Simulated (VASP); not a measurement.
# Al2H (P-6m2) in VASP: a series of runs

Runs on Al2H. Level: PBE. Tasks: single point, relaxation of cell and atoms.

Program: VASP 6.6.1. These are calculated values, not measurements. Logs are shortened: lines on timing, memory, paths and dates and some standing lists are left out, and cuts for length are marked.

## Step 1: The cell of the first run

It takes space group P-6m2 (No. 187, hexagonal). The conventional cell has a = 4.278 Å, b = 4.278 Å, c = 2.617 Å, α = 90.00°, β = 90.00°, γ = 120.00°. Within 3.3 Å of Al (site symmetry -6m2) lie 3 H at 2.47 Å and 8 Al at 2.62 to 2.80 Å. Within 3.5 Å of Al (site symmetry -6m2) lie 8 Al at 2.62 to 2.80 Å and 6 H at 2.80 Å. Within 3.3 Å of H (site symmetry -6m2) lie 9 Al at 2.47 to 2.80 Å and 2 H at 2.62 Å.

The cell was generated, and may not be a known phase.

## Step 2: Single point, PBE

Contents of INCAR:

```
PREC = Accurate ; ENCUT = 520
EDIFF = 1E-7 ; ISMEAR = 0
SIGMA = 0.1 ; LREAL = F
LASPH = T ; NELM = 60
ALGO = Normal ; ISIF = 2
LWAVE = F ; LCHARG = T
GGA = PE ; LELF = T
LVHAR = T ; NBANDS = 10
```

Contents of KPOINTS:

```
Automatic mesh
0
Gamma
  6 6 6
```

Contents of POSCAR:

```
Al2H
1.0
    4.2777773800      0.0000000000      0.0000000000
   -2.1388886900      3.7046638800      0.0000000000
    0.0000000000      0.0000000000      2.6170914400
Al H
2 1
Direct
    0.0000000000      0.0000000000      0.5000000000
    0.3333333300      0.6666666700      0.0000000000
    0.6666666700      0.3333333300      0.5000000000
```

Potentials or basis: VASP PAW PBE potentials, release 64 (Al, H).

Started as:

```bash
> cat potpaw_PBE.64/Al/POTCAR potpaw_PBE.64/H/POTCAR > POTCAR
> mpirun -np 1 vasp_std > vasp.out
```

OUTCAR:

```text
PREC = Accurate
   ENCUT = 520
   EDIFF = 1E-7
   ISMEAR = 0
   LREAL = F
   LASPH = T
   NELM = 60
   ISIF = 2
   GGA = PE

 ion  position               nearest neighbor table
   1  0.000  0.000  0.500-   2 2.80   2 2.80   2 2.80   2 2.80   2 2.80   2 2.80
   2  0.333  0.667  0.000-   1 2.80   1 2.80   1 2.80   1 2.80   1 2.80   1 2.80
   3  0.667  0.333  0.500-

  LATTYP: Found a hexagonal cell.
 ALAT       =     4.2777773800
 C/A-ratio  =     0.6117876662

  Lattice vectors:

 A1 = (   4.2777773800,   0.0000000000,   0.0000000000)
 A2 = (  -2.1388886900,   3.7046638800,   0.0000000000)
 A3 = (   0.0000000000,   0.0000000000,   2.6170914400)

Analysis of symmetry for initial positions (statically):
=====================================================================
 Subroutine PRICEL returns:
 Original cell was already a primitive cell.

 Routine SETGRP: Setting up the symmetry group for a
 hexagonal supercell.

 Subroutine GETGRP returns: Found 12 space group operations
 (whereof 12 operations were pure point group operations)
 out of a pool of 24 trial point group operations.

The static configuration has the point symmetry D_3h.

Analysis of symmetry for dynamics (positions and initial velocities):
=====================================================================
 Subroutine PRICEL returns:
 Original cell was already a primitive cell.

 Routine SETGRP: Setting up the symmetry group for a
 hexagonal supercell.

 Subroutine GETGRP returns: Found 12 space group operations
 (whereof 12 operations were pure point group operations)
 out of a pool of 24 trial point group operations.

The dynamic configuration has the point symmetry D_3h.

 Subroutine INISYM returns: Found 12 space group operations
 (whereof 12 operations are pure point group operations),
 and found     1 'primitive' translations

----------------------------------------------------------------------------------------

                                     Primitive cell

  volume of cell :      41.4750

  direct lattice vectors                    reciprocal lattice vectors
     4.277777380  0.000000000  0.000000000     0.233766256  0.134965011  0.000000000
    -2.138888690  3.704663880  0.000000000     0.000000000  0.269930021  0.000000000
     0.000000000  0.000000000  2.617091440     0.000000000  0.000000000  0.382103577

  length of vectors
     4.277777380  4.277777378  2.617091440     0.269930021  0.269930021  0.382103577

  position of ions in fractional coordinates (direct lattice)
     0.000000000  0.000000000  0.500000000
     0.333333330  0.666666670  0.000000000
     0.666666670  0.333333330  0.500000000

  ion indices of the primitive-cell ions
   primitive index   ion index
                 1           1
                 2           2
                 3           3

----------------------------------------------------------------------------------------

 KPOINTS: Automatic mesh

Automatic generation of k-mesh.
 Grid dimensions read from file:
 generate k-points for:    6    6    6

 Generating k-lattice:

  Cartesian coordinates                     Fractional coordinates (reciprocal lattice)
     0.038961043  0.022494168  0.000000000     0.166666667  0.000000000  0.000000000
     0.000000000  0.044988337  0.000000000     0.000000000  0.166666667  0.000000000
     0.000000000  0.000000000  0.063683929     0.000000000  0.000000000  0.166666667

  Length of vectors
     0.044988337  0.044988337  0.063683929

  Shift w.r.t. Gamma in fractional coordinates (k-lattice)
     0.000000000  0.000000000  0.000000000

 Subroutine IBZKPT returns following result:
 ===========================================

 Found     28 irreducible k-points:

 Following reciprocal coordinates:
            Coordinates               Weight
  0.000000  0.000000  0.000000      1.000000
  0.166667  0.000000  0.000000      6.000000
  0.333333  0.000000  0.000000      6.000000
  0.500000 -0.000000  0.000000      3.000000
  0.166667  0.166667  0.000000      6.000000
  0.333333  0.166667  0.000000     12.000000
[... 16 lines left out ...]
  0.166667  0.000000  0.500000      6.000000
  0.333333  0.000000  0.500000      6.000000
 [... further k-points ...]
   k-points           NKPTS =     28   k-points in BZ     NKDIM =     28   number of bands    NBANDS=     10
   number of dos      NEDOS =    301   number of ions     NIONS =      3
   total plane-waves  NPLWV =  20480
   dimension x,y,z NGX =    32 NGY =   32 NGZ =   20
   dimension x,y,z NGXF=    64 NGYF=   64 NGZF=   40
   ions per type =               2   1
   NGX,Y,Z   is equivalent  to a cutoff of  12.44, 12.44, 12.70 a.u.
   NGXF,Y,Z  is equivalent  to a cutoff of  24.87, 24.87, 25.41 a.u.
 SYSTEM =  unknown system
   PREC   = accura    normal or accurate (medium, high low for compatibility)
   ISTART =      0    job   : 0-new  1-cont  2-samecut
   ICHARG =      2    charge: 1-file 2-atom 10-const
   ISPIN  =      1    spin polarized calculation?
   LNONCOLLINEAR =      F non collinear calculations
   LSORBIT =      F    spin-orbit coupling
   LASPH  =      T    aspherical Exc in radial PAW
   ENCUT  =  520.0 eV  38.22 Ry    6.18 a.u.   7.95  7.95  4.87*2*pi/ulx,y,z
   NELM   =     60;   NELMIN=  2; NELMDL= -5     # of ELM steps
   EDIFF  = 0.1E-06   stopping-criterion for ELM
   LREAL  =      F    real-space projection
   EDIFFG = 0.1E-05   stopping-criterion for IOM
   NSW    =      0    number of steps for IOM
   IBRION =     -1    ionic relax: 0-MD 1-quasi-New 2-CG
   NFREE  =      0    steps in history (QN), initial steepest desc. (CG)
   ISIF   =      2    stress and relaxation
   ISYM   =      2    0-nonsym 1-usesym 2-fastsym
   POTIM  = 0.5000    time-step for ionic-motion
   TEBEG  =    0.0;   TEEND  =   0.0 temperature during run
   PSTRESS=    0.0 pullay stress
   NELECT =       7.0000    total number of electrons
   NUPDOWN=      -1.0000    fix difference up-down
   EMIN   =  10.00;   EMAX   =-10.00  energy-range for DOS
   EFERMI =   0.00;   METHOD = LEGACY
   ISMEAR =     0;   SIGMA  =   0.10  broadening in eV -4-tet -1-fermi 0-gaus
   EFERMI_NEDOS =   21; number of points for ismear=-14 and -15
   IALGO  =     38    algorithm
   IMIX   =      4    mixing-type and parameters
     AMIX     =   0.40;   BMIX     =  1.00
     AMIX_MAG =   1.60;   BMIX_MAG =  1.00
  volume/ion in A,a.u.               =      13.82        93.30
  Fermi-wavevector in a.u.,A,eV,Ry     =   0.904716  1.709665 11.136516  0.818511
  Thomas-Fermi vector in A             =   2.028196
   LORBIT       =      0    0 simple, 1 ext, 2 COOP (PROOUT), +10 PAW based schemes
   GGA     = PE    functional components
   LHFCALC =     F    Hartree Fock is set to
   AEXX    =    0.0000 exact exchange contribution
   IVDW    =     0    specifies the selected vdW correction
   LEPSILON=     F    determine dielectric tensor
   LRPA    =     F    only Hartree local field effects (RPA)
 non-spin polarized calculation
 Gauss-broadening in eV      SIGMA  =   0.10
  energy-cutoff  :      520.00
  volume of cell :       41.47
 maximum number of plane-waves:      1140
 NGX is ok and might be reduce to    32

 number of electron       7.0000000 magnetization

 Free energy of the ion-electron system (eV)
  ---------------------------------------------------
  ext. energy  EPLUGINS =         0.00000000
  ---------------------------------------------------
  free energy    TOTEN  =        -9.45799539 eV

  energy without entropy =       -9.44676732  energy(sigma->0) =       -9.45238136

 E-fermi :   5.8181     XC(G=0):  -9.6680

 val. band max:        5.8081284838   @ k =   0.1667   0.1667   0.3333
 cond. band min:       5.8233310723   @ k =   0.3333   0.0000   0.3333
 fundamental gap:      0.0152025885
 Fermi energy:         5.8180679302

 k-point     1 :       0.0000    0.0000    0.0000
  band No.  band energies     occupation
      1      -4.5934      2.00000
      2       4.8215      2.00000
      3       4.8215      2.00000
      4       5.0567      2.00000
      5       5.6472      1.98434
      6       7.4528      0.00000
      7       7.4528      0.00000
      8      15.8437      0.00000
      9      16.9026      0.00000
     10      20.8635      0.00000

 k-point     2 :       0.1667    0.0000    0.0000
  band No.  band energies     occupation
      1      -4.3018      2.00000
      2       2.5259      2.00000
      3       4.1785      2.00000
      4       4.2692      2.00000
      5       7.4858      0.00000
      6       8.5614      0.00000
      7       9.7166      0.00000
      8      16.0733      0.00000
      9      17.1531      0.00000
     10      19.5192      0.00000

 k-point     3 :       0.3333    0.0000    0.0000
  band No.  band energies     occupation
      1      -3.4371      2.00000
      2       0.0715      2.00000
      3       3.3623      2.00000
      4       3.6088      2.00000
      5       9.7537      0.00000
      6      10.8854      0.00000
      7      13.1916      0.00000
      8      16.7141      0.00000
      9      16.7375      0.00000
     10      17.4238      0.00000

 k-point     4 :       0.5000   -0.0000    0.0000
  band No.  band energies     occupation
      1      -2.2854      2.00000
      2      -1.6242      2.00000
      3       3.0812      2.00000
      4       3.3670      2.00000
      5      11.4321      0.00000
      6      13.7731      0.00000
      7      13.9919      0.00000
      8      14.0607      0.00000
      9      16.4291      0.00000
     10      17.4568      0.00000
[... 222 lines left out ...]
 k-point    22 :       0.0000    0.0000    0.5000
  band No.  band energies     occupation
      1       0.1302      2.00000
      2       1.0864      2.00000
      3       7.5387      0.00000
      4       9.7282      0.00000
      5       9.7282      0.00000
      6       9.7813      0.00000
      7       9.7813      0.00000
      8      10.8671      0.00000
      9      11.6633      0.00000
     10      12.3171      0.00000

 k-point    23 :       0.1667    0.0000    0.5000
  band No.  band energies     occupation
      1       0.4107      2.00000
      2       1.3445      2.00000
      3       6.5647      0.00000
      4       7.8723      0.00000
      5       8.4325      0.00000
      6       9.1644      0.00000
      7       9.3154      0.00000
      8      11.4510      0.00000
      9      12.6637      0.00000
     10      13.4308      0.00000

 k-point    24 :       0.3333    0.0000    0.5000
  band No.  band energies     occupation
      1       1.2387      2.00000
      2       2.0722      2.00000
      3       4.5554      2.00000
      4       5.7611      1.57927
      5       7.5628      0.00000
      6       8.4952      0.00000
      7       8.7103      0.00000
      8      10.8030      0.00000
      9      14.4193      0.00000
     10      15.7222      0.00000

 [... further k-points ...]
[... 5 lines left out ...]
  --------------------------------------------------------------------------------------
  -------------------------------------------------------------------------------------
  Total       -1.1523492     -1.1523492      1.2735850      0.0000000      0.0000000      0.0000000
  in kB      -44.5152493    -44.5152492     49.1985881      0.0000000      0.0000000      0.0000000
  external PRESSURE =     -13.2773035 kB  Pullay stress =       0.0000000 kB

 VOLUME and BASIS-vectors are now :
 -----------------------------------------------------------------------------
  energy-cutoff  :      520.00
  volume of cell :       41.47
      direct lattice vectors                 reciprocal lattice vectors
     4.277777380  0.000000000  0.000000000     0.233766256  0.134965011  0.000000000
    -2.138888690  3.704663880  0.000000000     0.000000000  0.269930021  0.000000000
     0.000000000  0.000000000  2.617091440     0.000000000  0.000000000  0.382103577

 POSITION                                       TOTAL-FORCE (eV/Angst)
 -----------------------------------------------------------------------------------
      0.00000      0.00000      1.30855        -0.000000      0.000000      0.000000
     -0.00000      2.46978      0.00000         0.000000      0.000000      0.000000
      2.13889      1.23489      1.30855         0.000000     -0.000000      0.000000
 -----------------------------------------------------------------------------------
    total drift:                               -0.000001      0.000001      0.000000

  FREE ENERGIE OF THE ION-ELECTRON SYSTEM (eV)
  ---------------------------------------------------
  free  energy   TOTEN  =        -9.4579953938 eV

  energy  without entropy=       -9.4467673191  energy(sigma->0) =       -9.45238136
```

Run time: 5 s. Hardware: 1 thread of Intel Xeon Platinum 8559C (Emerald Rapids), shared host; peak memory 0.15 GiB.

What came out:

- Free energy: -9.4580 eV
- Pressure: -1.3 GPa
- Band gap on the k mesh: zero (an odd number of electrons rules out a gap without spin polarisation)

Levels at points of the mesh, in eV from the Fermi level:
```
           k point  band 1  band 2  band 3  band 4  band 5  band 6  band 7  band 8
(0.00, 0.00, 0.00)  -10.41   -1.00   -1.00   -0.76   -0.17    1.63    1.63   10.03
(0.50, 0.00, 0.00)   -8.10   -7.44   -2.74   -2.45    5.61    7.96    8.17    8.24
(0.00, 0.00, 0.50)   -5.69   -4.73    1.72    3.91    3.91    3.96    3.96    5.05
(0.50, 0.00, 0.50)   -3.51   -3.05   -2.80   -1.23    1.48    2.43    2.66    4.71
```

Caveat: the k points lie up to 0.40 Å⁻¹ apart, too coarse for converged energies and pressures of a metal.

(Continued in part 2 of 2.)

The gap in the log of VASP goes by the Fermi energy; the results here count the filled bands.